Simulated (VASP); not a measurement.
Set up this calculation in VASP 6.6.1, as the native input.

```
Task                   : single point
Functional             : PBEsol
Potentials or basis    : VASP PAW PBE potentials, release 64 (Cm, Ge_d)
Cutoff                 : 520 eV
k mesh                 : 6 × 6 × 6
Occupations            : gaussian, width 0.05 eV
Spin                   : collinear spin
Starting moments       : [7.09, 0.0, 0.0, 0.0] μB
Dipole correction      : no
Further INCAR settings : ALGO = Normal; EDIFF = 1e-06; NBANDS = 42
```

The structure of CmGe3 lies in POSCAR:

```
CmGe3
1.0
   -2.0548146828      2.0548146828      4.5769841335
    2.0548146828     -2.0548146828      4.5769841335
    2.0548146828      2.0548146828     -4.5769841335
Cm Ge
1 3
Direct
    0.0000000000      0.0000000000      0.0000000000
    0.5000000000      0.5000000000      0.0000000000
    0.7500000000      0.2500000000      0.5000000000
    0.2500000000      0.7500000000      0.5000000000
```

The input as run:

INCAR

```
PREC = Accurate ; ENCUT = 520
EDIFF = 1E-6 ; ISMEAR = 0
SIGMA = 0.05 ; LREAL = F
LASPH = T ; NELM = 150
ALGO = Normal ; ISIF = 2
LWAVE = F ; LCHARG = F
ISPIN = 2 ; MAGMOM = 7.09 0 0 0
LORBIT = 11 ; LMAXMIX = 6
GGA = PS ; NBANDS = 42
```

KPOINTS

```
Automatic mesh
0
Gamma
  6 6 6
```

Potentials or basis: VASP PAW PBE potentials, release 64 (Cm, Ge_d).

The run is started by

```console
$ cat potpaw_PBE.64/Cm/POTCAR potpaw_PBE.64/Ge_d/POTCAR > POTCAR
$ mpirun -np 1 vasp_std > vasp.out
```

It gave:

```yaml
Pressure: -1.0 GPa
Net_moment: -6.44 μB per cell
Site_moments: Cm -6.43; Ge +0.07, +0.04 (each value once) μB
Valence_electrons_inside_the_program's_atomic_spheres: Cm 16.39; Ge 12.30, 12.27 (each value once)
```

Caveat: the magnetic or orbital state may not be the lowest; the PAW data sets were made with another functional, which shifts forces and pressure a little.

It took 28 min on 1 thread of Intel(R) Xeon(R) Platinum 8488C (Sapphire Rapids) (shared host), peak memory 0.42 GiB.
